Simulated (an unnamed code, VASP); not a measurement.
# Two plane-wave programs on KCl

```xyz
2
Lattice="0.0000 3.1877 3.1561 3.1561 0.0000 3.1561 3.1561 3.1877 0.0000" Properties=species:S:1:pos:R:3 pbc="T T T"
K     0.0000    0.0000    0.0000
Cl    3.1561    3.1877    3.1561
```

Change from the starting cell: strain +0.0100 x Voigt [0, 1, 0, 0, 0, 0], atoms carried along.

Alike in both runs: task single point; functional r2SCAN; k mesh 6 × 6 × 6; occupations gaussian, width 0.05 eV; no spin polarisation.

```csv
,VASP,unnamed code
version,VASP 6.6.1,unnamed code
potentials or method,"VASP PAW PBE potentials, release 64 (K_sv, Cl)","scalar-relativistic, plane waves, PAW"
plane-wave cutoff (eV),520,500
valence electrons in the cell,16,16
```

|  | VASP | unnamed code | unnamed code less VASP |
| --- | --- | --- | --- |
| gap on the k mesh at the Fermi level (eV) | 5.76 | 5.76 | -0.004 |
| least direct gap on the mesh (eV) | 5.76 | 5.76 | -0.004 |
| pressure (GPa) | -0.4 | -0.3 | +0.03 |
| traceless stress, the component that is largest in VASP (GPa) | -0.24 | -0.23 | +0.003 |

VASP's potentials were made for PBE, not for r2SCAN.

Run times:

- unnamed code: 7.9 s of wall time on 1 thread of an Arm Neoverse N1, started by `dft run input.yaml --threads 1 --pin off --max-ram 2560MiB --backend cpu --events-out ev --progress --plain --runs-dir out`.

Each run was timed once on a host shared with other jobs, which can slow it. A time includes anything else that the run computed. The unnamed code was a development build.
